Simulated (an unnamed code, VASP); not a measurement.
## Bi in VASP and in the unnamed code

```
Bi
1.0
     4.53900    0.00000    0.00000
    -2.26950    4.04882    0.00000
     0.00000    0.00000   11.82900
Bi
2
Direct
  0.33333 0.66667 0.25000
  0.66667 0.33333 0.75000
```

Change from the starting cell: strain +0.0300 x Voigt [0, 1, 0, 0, 0, 0], atoms carried along.

Alike in both runs: task single point; functional PBEsol; k mesh 12 × 12 × 4; occupations gaussian, width 0.15 eV; no spin polarisation.

|  | VASP | unnamed code |
| --- | --- | --- |
| version | VASP 6.6.1 | unnamed code |
| potentials or method | VASP PAW PBE potentials, release 64 (Bi_d) | scalar-relativistic, plane waves, PAW |
| plane-wave cutoff (eV) | 520 | 420 |
| valence electrons in the cell | 30 | 30 |

|  | VASP | unnamed code | unnamed code less VASP |
| --- | --- | --- | --- |
| gap on the k mesh at the Fermi level (eV) | none | none | - |
| pressure (GPa) | -3.3 | -3.3 | +0.02 |
| traceless stress, the component that is largest in VASP (GPa) | 2.91 | 2.91 | 0.000 |

VASP's potentials were made for PBE, not for PBEsol. A gap of «none» marks a metal or a gap that the smearing closes. The functional is the same, so the differences come from potentials, cutoffs and numerics.

Neither program's run includes spin-orbit coupling.

Cost of the runs:

|  | VASP | unnamed code |
| --- | --- | --- |
| wall time | not given | 45 s |
| run on | 1 core | 1 thread |
| processor | Intel Xeon 6975P-C (Granite Rapids) | Arm Neoverse N1 |
| launch command | `mpirun -np 1 vasp_std > vasp.out` | `dft run input.yaml --threads 1 --pin off --max-ram 2560MiB --backend cpu --events-out ev --progress --plain --runs-dir out` |

Each time is that of a single run on a host shared with other jobs, which can slow it. A run may also have computed things that aren't shown. The unnamed code was a development build. These times show the scale of the cost.
